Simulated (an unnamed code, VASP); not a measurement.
This is a calculation of P for the unnamed code.

input.yaml

```yaml
crystal:
  lattice:
    - [1.6586556482, -5.5012310827, 0.0]
    - [1.6586556482, 5.5012310827, 0.0]
    - [0.0, 0.0, 4.5737267689]
  atoms:
    - { symbol: P, position: [0.90414313, 0.09585687, 0.58881517] }
    - { symbol: P, position: [0.09585687, 0.90414313, 0.41118483] }
    - { symbol: P, position: [0.59585687, 0.40414313, 0.08881517] }
    - { symbol: P, position: [0.40414313, 0.59585687, 0.91118483] }
hamiltonian:
  xc: blyp
  pseudopotentials: { kind: paw }
kpoints:
  mp_grid: { grid: [8, 8, 6] }
scf:
  occupations: { method: fermi_dirac, width: 0.05 }
output:
  forces: true
  stress: true
  eigenvalues: true
```

Potentials or basis: unnamed-code PAW.

Launch:

```bash
$ dft run input.yaml --threads 2 --pin off --max-ram 5120MiB --backend cpu --events-out ev --progress --plain --runs-dir out
```

Task: Set up the same calculation for VASP 6.6.1. Potentials there: VASP PAW PBE potentials, release 64 (P).

Result: As run (the cutoff follows the program's own potentials):

INCAR

```
SYSTEM = P
AGGAC    = 1.0          
AGGAX    = 1.0          
ALDAC    = 0.0          
ALDAX    = 1.0          
ALGO     = Normal         ! electronic algorithm
EDIFF    = 1E-6           ! SCF threshold, eV
ENCUT    = 500            ! plane-wave cutoff, eV
GGA      = B5             ! functional
GGA_COMPAT= .False.      
ISIF     = 2              ! what is computed and relaxed
ISMEAR   = -1             ! smearing method
LASPH    = .True.         ! aspherical terms in the spheres
LCHARG   = .False.        ! write CHGCAR
LREAL    = .False.        ! projectors in reciprocal space
LWAVE    = .False.        ! write WAVECAR
NBANDS   = 18             ! bands
NELM     = 120            ! most SCF steps
PREC     = Accurate       ! precision mode
SIGMA    = 0.05           ! smearing width, eV
```

KPOINTS

```
k-points
0
Gamma
  8 8 6
  0 0 0
```

Contents of POSCAR:

```
P
1.0
    1.6586556482     -5.5012310827      0.0000000000
    1.6586556482      5.5012310827      0.0000000000
    0.0000000000      0.0000000000      4.5737267689
P
4
Direct
    0.9041431300      0.0958568700      0.5888151700
    0.0958568700      0.9041431300      0.4111848300
    0.5958568700      0.4041431300      0.0888151700
    0.4041431300      0.5958568700      0.9111848300
```

Potentials or basis: VASP PAW PBE potentials, release 64 (P).

The run is started by

```bash
$ cat potpaw_PBE.64/P/POTCAR > POTCAR
$ mpirun -np 1 vasp_std > vasp.out
```

Both were run:

|  | VASP | unnamed code | unnamed code less VASP |
| --- | --- | --- | --- |
| gap on the k mesh at the Fermi level (eV) | 0.25 | 0.23 | -0.016 |
| least direct gap on the mesh (eV) | 0.25 | 0.23 | -0.016 |
| pressure (GPa) | 4.7 | 4.8 | +0.14 |
| traceless stress, the component that is largest in VASP (GPa) | -0.41 | -0.40 | +0.008 |
| rms of the force components (eV/Å) | 0.159 | 0.177 | +0.0177 |

VASP's potentials were made for PBE, not for BLYP. Atom by atom the forces differ by 0.018 eV/Å (rms over components). With one functional, cell and mesh, what is left measures potentials, basis and numerics.

Run times:

- unnamed code: 6.4 s of wall time on 2 threads of an AMD EPYC 7R43 (Zen 3), started by `dft run input.yaml --threads 2 --pin off --max-ram 5120MiB --backend cpu --events-out ev --progress --plain --runs-dir out`.

Each time is that of a single run on a shared host, so it is rough. A run may also have computed things that aren't shown. The unnamed code was a development build.
